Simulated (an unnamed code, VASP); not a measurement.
**Al3BP4 in VASP and in the unnamed code**

POSCAR

```
Al3BP4
1.0
    5.2555314897      0.0000000000      0.0000000000
    0.0000000000      5.2555314897      0.0000000000
    0.0000000000      0.0000000000      5.2555314897
B P Al
1 4 3
Direct
    0.0000000000      0.0000000000      0.0000000000
    0.2268043483      0.2268043483      0.2268043483
    0.7731956517      0.7731956517      0.2268043483
    0.7731956517      0.2268043483      0.7731956517
    0.2268043483      0.7731956517      0.7731956517
    0.5000000000      0.5000000000      0.0000000000
    0.5000000000      0.0000000000      0.5000000000
    0.0000000000      0.5000000000      0.5000000000
```

File INCAR.step1:

```
ALGO     = Normal         # electronic algorithm
EDIFF    = 1E-4           # SCF threshold, eV
ENCUT    = 520            # plane-wave cutoff, eV
GGA      = PE             # functional
ISMEAR   = 0              # smearing method
LASPH    = T              # aspherical terms in the spheres
LCHARG   = F              # write CHGCAR
LREAL    = F              # projectors in reciprocal space
LWAVE    = T              # write WAVECAR
NBANDS   = 26             # bands
NELM     = 100            # most SCF steps
PREC     = Accurate       # precision mode
SIGMA    = 0.01           # smearing width, eV
```

Contents of INCAR.step2:

```
ALGO     = Normal         # electronic algorithm
EDIFF    = 1E-6           # SCF threshold, eV
ENCUT    = 520            # plane-wave cutoff, eV
ISIF     = 2              # what is computed and relaxed
ISMEAR   = 0              # smearing method
ISTART   = 1            
LASPH    = T              # aspherical terms in the spheres
LCHARG   = F              # write CHGCAR
LMIXTAU  = T            
LREAL    = F              # projectors in reciprocal space
LWAVE    = F              # write WAVECAR
METAGGA  = R2SCAN         # meta-GGA
NBANDS   = 26             # bands
NELM     = 100            # most SCF steps
PREC     = Accurate       # precision mode
SIGMA    = 0.01           # smearing width, eV
```

KPOINTS

```
k-points
0
Gamma
  4 4 4
```

Input for the unnamed code:

```yaml
crystal:
  lattice:
    - [5.2555314897, 0.0, 0.0]
    - [0.0, 5.2555314897, 0.0]
    - [0.0, 0.0, 5.2555314897]
  atoms:
    - { symbol: B, position: [0.0, 0.0, 0.0] }
    - { symbol: P, position: [0.2268043483, 0.2268043483, 0.2268043483] }
    - { symbol: Al, position: [0.5, 0.5, 0.0] }
    - { symbol: P, position: [0.7731956517, 0.7731956517, 0.2268043483] }
    - { symbol: Al, position: [0.5, 0.0, 0.5] }
    - { symbol: P, position: [0.7731956517, 0.2268043483, 0.7731956517] }
    - { symbol: Al, position: [0.0, 0.5, 0.5] }
    - { symbol: P, position: [0.2268043483, 0.7731956517, 0.7731956517] }
kpoints:
  mp_grid: { grid: [4, 4, 4] }
hamiltonian:
  xc: r2scan
scf:
  occupations: { method: fixed }
  n_extra_bands: 6
output:
  forces: true
  stress: true
  eigenvalues: true
```

Alike in both runs: task single point; functional r2SCAN; k mesh 4 × 4 × 4; no spin polarisation.

|  | VASP | unnamed code |
| --- | --- | --- |
| version | VASP 6.6.1 | unnamed code |
| potentials or method | VASP PAW PBE potentials, release 64 (B, P, Al) | plane waves, PAW |
| plane-wave cutoff (eV) | 520 | 500 |
| occupations | gaussian, width 0.01 eV | fixed |
| valence electrons in the cell | 32 | 32 |

VASP gave:

| Property | Result |
| --- | --- |
| gap on the k mesh at the Fermi level (eV) | 1.32 |
| pressure (GPa) | -0.3 |
| rms of the force components (eV/Å) | 0.007 |

Q: Estimate the unnamed code's values.

A: gap on the k mesh at the Fermi level (eV): 1.31; pressure (GPa): 0.0; rms of the force components (eV/Å): 0.001.

VASP's potentials were made for PBE, not for r2SCAN.

How long it took:

|  | VASP | unnamed code |
| --- | --- | --- |
| wall time | not given | 4.4 s |
| run on | 1 core | 2 threads |
| processor | Intel Xeon 6975P-C | Arm Neoverse V1 |
| launch command | `mpirun -np 1 vasp_std > vasp.out` | `dft run input.yaml --threads 2 --pin off --max-ram 3686MiB --backend cpu --events-out ev --progress --plain --runs-dir out` |

Each time is that of a single run on a shared host, so it is rough. A run may also have computed things that aren't shown. The unnamed code was a development build.
